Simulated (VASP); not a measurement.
# Mg2Cl: single point with PBE

Mg2Cl:

```
Mg Cl
1.0
     6.29375    0.00000    0.00000
    -3.14688    5.45055    0.00000
     0.00000    0.00000    6.42983
Mg Cl
6 3
Cartesian
  0.1247 2.0470 2.0370
  1.3118 4.5351 4.1802
  -1.4365 4.3191 6.3235
  1.7104 1.1315 4.3929
  3.2716 3.4036 2.2496
  4.4587 0.9155 0.1063
  3.0975 0.0000 2.1433
  -1.5487 2.6825 4.2866
  1.5981 2.7681 0.0000
```

* Program: VASP 6.6.1
* Task: single point
* Functional: PBE
* Potentials or basis: VASP PAW PBE potentials, release 64 (Mg, Cl)
* Cutoff: 520 eV
* k mesh: 6 × 6 × 6
* Occupations: gaussian, width 0.1 eV
* Spin: no spin polarisation

```
Pressure               : -0.1 GPa
Largest force          : 0.005 eV/Å
Band gap on the k mesh : zero (an odd number of electrons rules out a gap without spin polarisation)
```

Forces in eV/Å, atoms in the order of the input:
```
Mg   0.000  0.003 -0.003
Mg  -0.003 -0.001 -0.003
Mg   0.003 -0.002 -0.003
Mg   0.003  0.002  0.003
Mg   0.000 -0.003  0.003
Mg  -0.003  0.001  0.003
Cl   0.005  0.000  0.000
Cl  -0.002  0.004  0.000
Cl  -0.002 -0.004  0.000
```

Levels at points of the mesh, in eV from the Fermi level:
| k point | band 14 | band 15 | band 16 | band 17 | band 18 | band 19 |
| --- | --- | --- | --- | --- | --- | --- |
| (0.00, 0.00, 0.00) | -1.89 | -1.89 | -0.56 | 0.48 | 0.48 | 1.62 |
| (0.50, 0.00, 0.00) | -2.22 | -1.65 | -1.13 | 0.49 | 0.84 | 1.29 |
| (0.00, 0.00, 0.50) | -2.68 | -0.92 | -0.20 | 0.30 | 0.30 | 0.95 |
| (0.50, 0.00, 0.50) | -1.65 | -1.60 | -1.56 | 0.04 | 0.66 | 1.21 |

Wall time 5.8 min on 1 thread of Oxide Virtual Turin-like Processor, on a shared host, peak memory 0.37 GiB.
